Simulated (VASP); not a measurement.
HfB:

```
Hf B
1.0
     0.00000    2.31000    2.31000
     2.31000    0.00000    2.31000
     2.31000    2.31000    0.00000
Hf B
1 1
Direct
  0.50000 0.50000 0.50000
  0.00000 0.00000 0.00000
```

Base run:

```yaml
Program: VASP 6.6.1
Functional: PBEsol
Potentials_or_basis: VASP PAW PBE potentials, release 64 (Hf_pv, B)
Cutoff: 500 eV
k_mesh: 15 × 15 × 15
Occupations: fermi-dirac, width 0.05 eV
Spin: no spin polarisation
```

Its results: band gap on the k mesh zero (an odd number of electrons rules out a gap without spin polarisation); pressure 24.6 GPa.

The run is repeated on the same cell with these changes: functional from PBEsol to r2SCAN; cutoff from 500 eV to 460 eV; further incar settings from ALGO = Normal; EDIFF = 1e-06; NBANDS = 14 to ALGO = Normal; EDIFF = 1e-08; NBANDS = 14. What comes out?

Band gap on the k mesh zero (an odd number of electrons rules out a gap without spin polarisation); pressure 29.7 GPa.

Caveats: the cell stands under pressure; the PAW data sets were made with another functional, which shifts forces and pressure a little; spin-orbit coupling is left out, which moves the levels of the heavy elements; an odd number of electrons without spin polarisation forces a metal; a magnetic or distorted state may lie lower.

Of two timed runs behind this (inputs of 2 atoms), the shorter needed 31 s of wall time and the longer 1.8 min, on one MPI rank of AMD EPYC (Zen 3) or Intel Xeon 8481C. For example: PBEsol single point, 31 s. Launch command: `mpirun -np 1 vasp_std > vasp.out`. The hosts were shared, so the times are rough.
